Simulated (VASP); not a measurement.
Here is a VASP 6.6.1 calculation.

The input POSCAR:

```
FeSb2Se4
1.0
    0.0000000000      5.8349327100      0.0000000000
    5.8349327100      0.0000000000      0.0000000000
    2.9174663600      2.9174663600     -5.5306442600
Se Fe Sb
4 1 2
Direct
    0.3820000000      0.3610000000      0.7660000000
    0.6390000000      0.1480000000      0.2340000000
    0.8520000000      0.8730000000      0.7660000000
    0.1270000000      0.6180000000      0.2340000000
    0.2500000000      0.7500000000      0.5000000000
    0.7500000000      0.2500000000      0.5000000000
    0.0000000000      0.0000000000      0.0000000000
```

The input INCAR.step1:

```
SYSTEM = FeSb2Se4
ALGO     = Normal         ! electronic algorithm
EDIFF    = 1E-4           ! SCF threshold, eV
ENCUT    = 520            ! plane-wave cutoff, eV
GGA      = PE             ! functional
ISMEAR   = -1             ! smearing method
LASPH    = .True.         ! aspherical terms in the spheres
LCHARG   = .False.        ! write CHGCAR
LREAL    = .False.        ! projectors in reciprocal space
LWAVE    = .True.         ! write WAVECAR
NBANDS   = 30             ! bands
NELM     = 100            ! most SCF steps
PREC     = Accurate       ! precision mode
SIGMA    = 0.1            ! smearing width, eV
```

The input INCAR.step2:

```
SYSTEM = FeSb2Se4
ALGO     = Normal         ! electronic algorithm
EDIFF    = 1E-7           ! SCF threshold, eV
ENCUT    = 520            ! plane-wave cutoff, eV
ISIF     = 2              ! what is computed and relaxed
ISMEAR   = -1             ! smearing method
ISTART   = 1            
LASPH    = .True.         ! aspherical terms in the spheres
LCHARG   = .False.        ! write CHGCAR
LMIXTAU  = .True.       
LREAL    = .False.        ! projectors in reciprocal space
LWAVE    = .False.        ! write WAVECAR
METAGGA  = R2SCAN         ! meta-GGA
NBANDS   = 30             ! bands
NELM     = 100            ! most SCF steps
PREC     = Accurate       ! precision mode
SIGMA    = 0.1            ! smearing width, eV
```

The input KPOINTS:

```
k-points
0
Gamma
  4 4 4
  0 0 0
```

Potentials or basis: VASP PAW PBE potentials, release 64 (Se, Fe, Sb).

The run is started by

```console
$ cat potpaw_PBE.64/Se/POTCAR potpaw_PBE.64/Fe/POTCAR potpaw_PBE.64/Sb/POTCAR > POTCAR
$ cp INCAR.step1 INCAR
$ mpirun -np 1 vasp_std > vasp.out
$ cp INCAR.step2 INCAR
$ mpirun -np 1 vasp_std > vasp.out
```

(1) What does it give for the band gap on the k mesh?

(2) Predict the largest force.

Answers

(1) zero (band 21 reaches 4.87 eV, above the bottom of band 22 at 4.78 eV).

(2) 3.690 eV/Å.

Caveat: the PAW data sets were made with another functional, which shifts forces and pressure a little; spin-orbit coupling is left out, which moves the levels of the heavy elements; the run has no spin polarisation.

Cost: the r2SCAN single point behind this (7 atoms in its input) needed 7.9 min of wall time on one MPI rank of Intel Xeon Platinum 8259CL (Skylake/Cascade Lake). The host was shared with other jobs.
